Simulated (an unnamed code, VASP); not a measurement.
Two plane-wave programs on Eu

```xyz
1
Lattice="-2.0544 2.0544 2.0544 2.0544 -2.0544 2.0544 2.0544 2.0544 -2.0544" Properties=species:S:1:pos:R:3 pbc="T T T"
Eu    0.0000    0.0000    0.0000
```

Alike in both runs: task single point; functional LDA; k mesh 11 × 11 × 11; occupations fermi-dirac, width 0.3 eV; collinear spin.

|  | VASP | unnamed code |
| --- | --- | --- |
| version | VASP 6.6.1 | unnamed code |
| potentials or method | VASP PAW PBE potentials, release 64 (Eu) | plane waves (420 eV) with PAW, scalar-relativistic |
| plane-wave cutoff (eV) | 520 | 420 |
| valence electrons in the cell | 17 | 17 |

```csv
,VASP,unnamed code,unnamed code less VASP
pressure (GPa),0.1,0.3,+0.21
net moment per atom (μB),7.14,7.19,+0.057
size of the moment on the site where the two differ most (μB),6.60,6.90,+0.308
```

VASP's potentials were made for PBE, not for LDA, and the unnamed code warns of the same on its side. LDA's correlation is that of Perdew and Zunger in VASP and of Perdew and Wang (1992) in the unnamed code. Site moments also hang on the region over which each program counts them.

Neither program's run includes spin-orbit coupling.

Cost of the runs:

|  | VASP | unnamed code |
| --- | --- | --- |
| wall time | not given | 5 s |
| run on | 1 core | 2 threads |
| processor | Intel Xeon 6975P-C (Granite Rapids) | Arm Neoverse V1 |
| launch command | `mpirun -np 1 vasp_std > vasp.out` | `dft run input.yaml --threads 2 --pin off --max-ram 5120MiB --backend cpu --events-out ev --progress --plain --runs-dir out` |

Each time is that of a single run on a shared host, so it is rough. A run may also have computed things that aren't shown. The unnamed code was a development build.
